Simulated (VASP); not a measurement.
A run of VASP 6.6.1 is set up as follows.

File INCAR:

```
SYSTEM = MgZnS
PREC = Accurate
ENCUT = 600
EDIFF = 1E-6
ISMEAR = 0
SIGMA = 0.2
LREAL = .False.
LASPH = .True.
NELM = 120
ALGO = Normal
ISIF = 2
LWAVE = .False.
LCHARG = .False.
GGA = PE
NBANDS = 17
GGA_COMPAT = .False.
```

KPOINTS

```
regular mesh
0
Gamma
  6 6 4
  0 0 0
```

Contents of POSCAR:

```
MgZnS
1.0
    4.3411851965      0.0000000000      0.0000000000
   -2.1705925982      3.7595766627      0.0000000000
    0.0000000000      0.0000000000      3.4043951285
Mg Zn S
1 1 1
Direct
    0.0000000000      0.0000000000      0.0000000000
    0.6666666667      0.3333333333      0.5000000000
    0.3333333333      0.6666666667      0.5000000000
```

Potentials or basis: VASP PAW PBE potentials, release 64 (Mg, Zn, S).

The run is started by

```bash
$ cat potpaw_PBE.64/Mg/POTCAR potpaw_PBE.64/Zn/POTCAR potpaw_PBE.64/S/POTCAR > POTCAR
$ mpirun -np 1 vasp_std > vasp.out
```

**Question.** What does it give for the pressure?

**Answer.** 0.1 GPa.

**Question.** What does it give for the band gap on the k mesh?

**Answer.** Zero (bands 10 and 11 overlap by 0.81 eV).

Stress tensor (GPa, compression positive):
```
0.09 0.00 0.00
0.00 0.09 0.00
0.00 0.00 0.00
```

Caveat: the k points lie up to 0.46 Å⁻¹ apart, too coarse for converged energies and pressures of a metal.

Run time: the PBE single point behind this (3 atoms in its input) needed 38 s (wall time) on one MPI rank of Intel Xeon (Emerald Rapids). The host was shared, so the time is rough.
